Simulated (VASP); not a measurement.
# LiZrP: single point with LDA

Crystal: LiZrP.

```
CELL_PARAMETERS angstrom
3.88386 0.00000 0.00000
0.00000 3.88386 0.00000
0.00000 0.00000 6.47703
ATOMIC_POSITIONS crystal
Zr 0.00000 0.00000 0.00000
Zr 0.50000 0.50000 0.00000
Li 0.50000 0.00000 0.65900
Li 0.00000 0.50000 0.34100
P 0.50000 0.00000 0.21900
P 0.00000 0.50000 0.78100
```

| Quantity | Value |
| --- | --- |
| Program | VASP 6.6.1 |
| Task | single point |
| Functional | LDA |
| Potentials or basis | VASP PAW LDA potentials, release 64 (Zr_sv, Li_sv, P) |
| Cutoff | 750 eV |
| k mesh | 9 × 9 × 5 |
| Occupations | fermi-dirac, width 0.0114 eV |
| Spin | no spin polarisation |
| Dipole correction | no |
| Further INCAR settings | ALGO = Normal; EDIFF = 1e-06; NBANDS = 29 |

```yaml
Pressure: 29.0 GPa
Largest_force: 4.431 eV/Å
Band_gap_on_the_k_mesh: zero (bands 20 and 21 overlap by 1.43 eV)
```

Forces in eV/Å, atoms in the order of the input:
```
Zr   0.000  0.000  0.000
Zr   0.000  0.000  0.000
Li   0.000  0.000 -0.830
Li   0.000  0.000  0.830
P    0.000  0.000  4.431
P    0.000  0.000 -4.431
```

Stress tensor (GPa, compression positive):
```
32.89  0.00  0.00
 0.00 32.89  0.00
 0.00  0.00 21.30
```

Levels at points of the mesh, in eV from the Fermi level:
| k point | band 18 | band 19 | band 20 | band 21 | band 22 | band 23 |
| --- | --- | --- | --- | --- | --- | --- |
| (0.00, 0.00, 0.00) | -1.47 | -1.47 | 0.33 | 1.49 | 2.07 | 2.10 |

It took 3 min on 1 thread of Intel(R) Xeon(R) Platinum 8375C CPU @ 2.90GHz (Ice Lake), with other jobs on the host, peak memory 0.34 GiB.

Caveat: the stress differs along the axes, from 21 to 33 GPa; forces of over 1 eV/Å act on the atoms, so gaps and moduli don't describe the material at rest.
